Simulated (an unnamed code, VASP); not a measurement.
One calculation of HfTe2H, two programs

```
Hf Te H
1.0
     3.90483    0.00000    0.00000
    -1.95241    3.38168    0.00000
     0.00000    0.00000   20.88999
Hf Te H
1 2 1
Direct
  0.00000 0.00000 0.27741
  0.33333 0.66667 0.36333
  0.66667 0.33333 0.19148
  0.50000 0.00000 0.52130
```

Alike in both runs: task single point; functional PBE; dispersion D3(BJ); k mesh 9 × 9 × 1; occupations gaussian, width 0.1 eV; collinear spin.

```csv
,VASP,unnamed code
version,VASP 6.6.1,unnamed code
potentials or method,"VASP PAW PBE potentials, release 64 (Hf_pv, Te, H), cutoff 400 eV","scalar-relativistic, plane waves, PAW"
valence electrons in the cell,23,59
```

```csv
,VASP,unnamed code,unnamed code less VASP
gap on the k mesh at the Fermi level (eV),none,none,-
rms of the force components (eV/Å),0.018,0.012,-0.0065
net moment per atom (μB),0.25,0.25,0.000
size of the moment on the site where the two differ most (μB),0.38,0.92,+0.536
```

Site moments also hang on the region over which each program counts them. Atom by atom the forces differ by 0.010 eV/Å (rms over components). A gap of «none» marks a metal or a gap that the smearing closes. VASP's potentials hold 23 valence electrons a cell and the unnamed code's 59, so a difference there can come from the potentials and not from the codes. The unnamed code's warnings: given moment on shells.

Spin-orbit coupling is off throughout.

How long it took:

- unnamed code: 124 s of wall time on 1 thread of an Arm Neoverse N1, started by `dft run input.yaml --threads 1 --pin off --max-ram 3072MiB --backend cpu --events-out ev --progress --plain --runs-dir out`.

Each time is that of a single run on a shared host, so it is rough. A run may also have computed things that aren't shown. The unnamed code was a development build. These times show the scale of the cost.
